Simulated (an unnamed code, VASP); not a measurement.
# One calculation of Ti2Cl, two programs

```xyz
6
Lattice="3.1335 0.0000 0.0000 -1.5667 2.7137 0.0000 0.0000 0.0000 11.6214" Properties=species:S:1:pos:R:3 pbc="T T T"
Ti    0.0000    1.8091    4.7732
Ti    0.0000    1.8091    1.0375
Ti    1.5667    0.9046   10.5839
Ti    1.5667    0.9046    6.8482
Cl    0.0000    0.0000    2.9053
Cl    0.0000    0.0000    8.7160
```

Alike in both runs: functional PBE; k mesh 6 × 6 × 2; occupations gaussian, width 0.2 eV; collinear spin.

The unnamed code relaxed the structure, and its values are those at the end. VASP's run is a single point on that final structure, the one shown.

|  | VASP | unnamed code |
| --- | --- | --- |
| version | VASP 6.6.1 | unnamed code |
| potentials or method | VASP PAW PBE potentials, release 64 (Ti_sv, Cl) | scalar-relativistic, plane waves, PAW |
| plane-wave cutoff (eV) | 520 | 420 |
| valence electrons in the cell | 62 | 62 |

The unnamed code gave:

| Property | Result |
| --- | --- |
| gap on the k mesh at the Fermi level (eV) | none |
| pressure (GPa) | 0.5 |
| rms of the force components (eV/Å) | 0.023 |
| net moment per atom (μB) | 0.00 |

Question: Which values does VASP return?

Answer: gap on the k mesh at the Fermi level (eV): none; pressure (GPa): 0.6; rms of the force components (eV/Å): 0.041; net moment per atom (μB): 0.00.

A gap of «none» marks a metal or a gap that the smearing closes. With one functional, cell and mesh, what is left measures potentials, basis and numerics. The unnamed code's warnings: seeded moment not kept.

The k mesh is coarse, so the values compare programs but aren't converged.

Cost of the runs:

- unnamed code: 172 s of wall time on 1 thread of an Intel Xeon at 2.5 GHz (Skylake/Cascade Lake), started by `dft run input.yaml --threads 1 --pin off --max-ram 2560MiB --backend cpu --events-out ev --progress --plain --runs-dir out`.

Each run was timed once on a shared host, so it is rough. The unnamed code's time covers its whole relaxation, of 6 steps. The unnamed code was a development build. These times show the scale of the cost.
